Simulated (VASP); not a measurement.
Set up this calculation in VASP 6.6.1, as the native input.

```yaml
Task: single point
Functional: PBEsol
Potentials_or_basis: VASP PAW PBE potentials, release 64 (Ge_d, Fe_sv)
Cutoff: 690 eV
k_mesh: 6 × 6 × 7
Occupations: fermi-dirac, width 0.05 eV
Spin: collinear spin, ferromagnetic start
Starting_moments: "[0.0, 0.0, 0.0, 3.0, 3.0, 3.0] μB"
Dipole_correction: no
Further_INCAR_settings: ALGO = Normal; EDIFF = 1e-06; NBANDS = 58
```

The structure of FeGe lies in POSCAR:

```
FeGe
1.0
    4.7696252095      0.0000000000      0.0000000000
   -2.3848126048      4.1306165980      0.0000000000
    0.0000000000      0.0000000000      3.8115904243
Ge Fe
3 3
Direct
    0.6666666667      0.3333333333      0.5000000000
    0.3333333333      0.6666666667      0.5000000000
    0.0000000000      0.0000000000      0.0000000000
    0.0000000000      0.5000000000      0.0000000000
    0.5000000000      0.5000000000      0.0000000000
    0.5000000000      0.0000000000      0.0000000000
```

One way to write it, as run:

INCAR

```
SYSTEM = FeGe
PREC = Accurate
ENCUT = 690
EDIFF = 1E-6
ISMEAR = -1
SIGMA = 0.05
LREAL = .FALSE.
LASPH = .TRUE.
NELM = 200
ALGO = Normal
ISIF = 2
LWAVE = .FALSE.
LCHARG = .TRUE.
ISPIN = 2
MAGMOM = 0 0 0 3 3 3
LORBIT = 11
LMAXMIX = 4
GGA = PS
LELF = .TRUE.
LVHAR = .TRUE.
NBANDS = 58
GGA_COMPAT = .FALSE.
```

KPOINTS

```
regular mesh
0
G
  6 6 7
  0 0 0
```

Potentials or basis: VASP PAW PBE potentials, release 64 (Ge_d, Fe_sv).

The run is started by

```bash
$ cat potpaw_PBE.64/Ge_d/POTCAR potpaw_PBE.64/Fe_sv/POTCAR > POTCAR
$ mpirun -np 1 vasp_std > vasp.out
```

It gave:

```
Pressure                                              : 19.3 GPa
Net moment                                            : 3.22 μB per cell
Site moments                                          : Ge -0.05, -0.06 (each value once); Fe +1.09 μB
Valence electrons inside the program's atomic spheres : Ge 12.62, 12.49 (each value once); Fe 13.94
```

Caveat: the cell stands under pressure; the PAW data sets were made with another functional, which shifts forces and pressure a little.

It took 7.7 min on 1 thread of Intel(R) Xeon(R) Platinum 8259CL CPU @ 2.50GHz (Skylake/Cascade Lake) (shared host), peak memory 0.45 GiB.
